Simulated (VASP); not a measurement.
# Hf8O17 (a cell with a defect): single point with PBE

The system is Hf8O17 (a cell with a defect).

```
Hf O
1.0
     0.00000    5.06970    5.10173
     5.29432    0.00000    5.10173
     5.29432    5.06970    0.00000
Hf O
8 17
Cartesian
  0.1468 1.4356 1.4194
  5.4565 6.5178 6.4650
  7.7513 6.4840 3.9120
  7.7282 6.4746 9.0471
  2.7498 3.8004 1.4294
  2.6692 3.6558 6.5114
  5.0576 3.7779 4.0086
  10.3463 8.7959 9.1575
  1.9226 0.4297 1.9032
  7.3562 5.6735 7.0081
  5.9216 5.6178 4.3060
  5.9203 5.5209 9.5480
  3.8965 2.3996 2.6432
  9.2014 7.5247 7.7652
  3.9367 2.3256 5.1989
  3.9772 7.3942 5.2121
  6.6729 2.7596 5.1948
  6.6017 7.8782 5.2049
  1.2609 2.8186 2.6939
  6.5019 7.8905 7.7627
  4.6059 4.7016 1.8374
  5.2806 4.4070 6.3087
  8.5368 4.6827 4.4948
  3.2343 4.6785 4.3903
  4.2786 4.9127 7.2403
```

- Program: VASP 6.6.1
- Task: single point
- Functional: PBE
- Potentials or basis: VASP PAW PBE potentials, release 64 (Hf_pv, O)
- Cutoff: 520 eV
- k mesh: 1 × 1 × 1
- Occupations: fermi-dirac, width 0.01 eV
- Spin: no spin polarisation
- Dipole correction: no
- Further INCAR settings: ALGO = Normal; EDIFF = 1e-06; NBANDS = 109

```
Pressure      : -0.8 GPa
Largest force : 1.121 eV/Å
```

Forces in eV/Å, atoms in the order of the input:
```
Hf   0.067 -0.004  0.064
Hf   0.029  0.006 -0.009
Hf  -0.082  0.069 -0.029
Hf  -0.091 -0.007  0.028
Hf   0.032  0.012 -0.020
Hf   0.049  0.055 -0.007
Hf  -0.050  0.039  0.104
Hf  -0.113 -0.048  0.069
O    0.029  0.053 -0.084
O   -0.134 -0.098  0.156
O    0.073  0.028 -0.196
O    0.034 -0.063 -0.073
O   -0.021  0.065  0.025
O   -0.036  0.035 -0.021
O   -0.036 -0.053  0.001
O    0.011 -0.003 -0.002
O    0.029 -0.106 -0.031
O   -0.006  0.016  0.044
O   -0.021  0.055 -0.021
O    0.039  0.014 -0.057
O   -0.101  0.094  0.022
O    0.097 -0.142 -1.108
O   -0.015  0.023  0.097
O    0.101  0.061  0.278
O    0.114 -0.100  0.769
```

Stress tensor (GPa, compression positive):
```
 0.09  1.46 -0.27
 1.46 -1.96 -1.76
-0.27 -1.76 -0.57
```

Levels at points of the mesh, in eV from the Fermi level:
```csv
k point,band 88,band 89,band 90,band 91,band 92,band 93,band 94,band 95
"(0.00, 0.00, 0.00)",-0.84,-0.65,-0.59,-0.26,3.72,4.27,4.34,4.42
```

Wall time 87 s on 1 thread of Intel Xeon 8481C, with other jobs on the host, peak memory 0.4 GiB.

Caveat: the k points lie up to 1.06 Å⁻¹ apart, too coarse for converged energies, forces and pressures; spin-orbit coupling is left out, which moves the levels of the heavy elements.
